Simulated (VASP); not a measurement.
A run of VASP 6.6.1:

INCAR

```
SYSTEM = MgF2
  PREC = Accurate
  ENCUT = 600
  EDIFF = 1E-6
  ISMEAR = 0
  SIGMA = 0.1
  LREAL = .FALSE.
  LASPH = .TRUE.
  NELM = 120
  ALGO = Normal
  ISIF = 2
  LWAVE = .FALSE.
  LCHARG = .FALSE.
  GGA = PE
  NBANDS = 25
  GGA_COMPAT = .FALSE.
```

File KPOINTS:

```
Automatic mesh
0
G
  6 6 2
  0 0 0
```

Contents of POSCAR:

```
MgF2
1.0
   -3.0907897855      0.0000000000      0.0000000000
    1.5453948928      2.5406854938     -2.1518085181
    0.0000000000     -5.0813709876     -4.3036170363
Mg F
2 4
Direct
    0.3230095081      0.6460190162      0.8230095081
    0.8230095081      0.6460190162      0.3230095081
    0.2638521325      0.5277042649      0.5064056820
    0.7638521325      0.5277042649      0.0064056820
    0.0064056820      0.0128113639      0.7638521325
    0.5064056820      0.0128113639      0.2638521325
```

Potentials or basis: VASP PAW PBE potentials, release 64 (Mg, F).

Command:

```bash
$ cat potpaw_PBE.64/Mg/POTCAR potpaw_PBE.64/F/POTCAR > POTCAR
$ mpirun -np 1 vasp_std > vasp.out
```

Hardware: 1 thread of Intel Xeon 8259CL (shared host).

Question: Estimate the wall time of this run.

Answer: Run time: 84 s on 1 thread of Intel Xeon 8259CL (shared host), peak memory 0.22 GiB. Counts: scf iterations 13, k points 26.
